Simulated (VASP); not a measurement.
Set up this calculation in VASP 6.6.1, as the native input.

```yaml
Task: single point
Functional: PBEsol
Potentials_or_basis: VASP PAW PBE potentials, release 64 (C, O)
Cutoff: 520 eV
k_mesh: 4 × 4 × 4
Occupations: gaussian, width 0.05 eV
Spin: no spin polarisation
Dipole_correction: no
Further_INCAR_settings: ALGO = Normal; EDIFF = 1e-06; NBANDS = 44
```

The structure of CO2 lies in POSCAR:

```
CO2
1.0
    5.1619422692      0.0000000000      0.0000000000
    0.0000000000      5.7999351339      0.0000000000
    0.0000000000      0.0000000000      6.6699254040
C O
4 8
Direct
    0.0000000000      0.0000000000      0.0000000000
    0.5000000000      0.0000000000      0.5000000000
    0.5000000000      0.5000000000      0.0000000000
    0.0000000000      0.5000000000      0.5000000000
    0.1161576883      0.1161576883      0.1161576883
    0.3838423117      0.8838423117      0.6161576883
    0.6161576883      0.3838423117      0.8838423117
    0.8838423117      0.6161576883      0.3838423117
    0.8838423117      0.8838423117      0.8838423117
    0.6161576883      0.1161576883      0.3838423117
    0.3838423117      0.6161576883      0.1161576883
    0.1161576883      0.3838423117      0.6161576883
```

This cell differs from its parent crystal: normal strain along x -0.1100, normal strain along z +0.1500.

One way to write it, as run:

INCAR

```
SYSTEM = CO2
PREC = Accurate ; ENCUT = 520
EDIFF = 1E-6 ; ISMEAR = 0
SIGMA = 0.05 ; LREAL = .FALSE.
LASPH = .TRUE. ; NELM = 80
ALGO = Normal ; ISIF = 2
LWAVE = .FALSE. ; LCHARG = .FALSE.
GGA = PS ; NBANDS = 44
```

KPOINTS

```
Automatic mesh
0
G
  4 4 4
  0 0 0
```

Potentials or basis: VASP PAW PBE potentials, release 64 (C, O).

Run with:

```bash
$ cat potpaw_PBE.64/C/POTCAR potpaw_PBE.64/O/POTCAR > POTCAR
$ mpirun -np 1 vasp_std > vasp.out
```

Results of the run:

```
Pressure               : -3.9 GPa
Largest force          : 1.525 eV/Å
Band gap on the k mesh : 6.33 eV
```

Caveat: the cell differs from its parent crystal (normal strain along x -0.1100, normal strain along z +0.1500); the cell stands under tension; this functional lacks dispersion, which holds the molecules together, so the pressure and a relaxed volume are unreliable; the PAW data sets were made with another functional, which shifts forces and pressure a little.

It took 110 s on 1 thread of Intel(R) Xeon(R) 6975P-C (Granite Rapids), with other jobs on the host, peak memory 0.37 GiB.
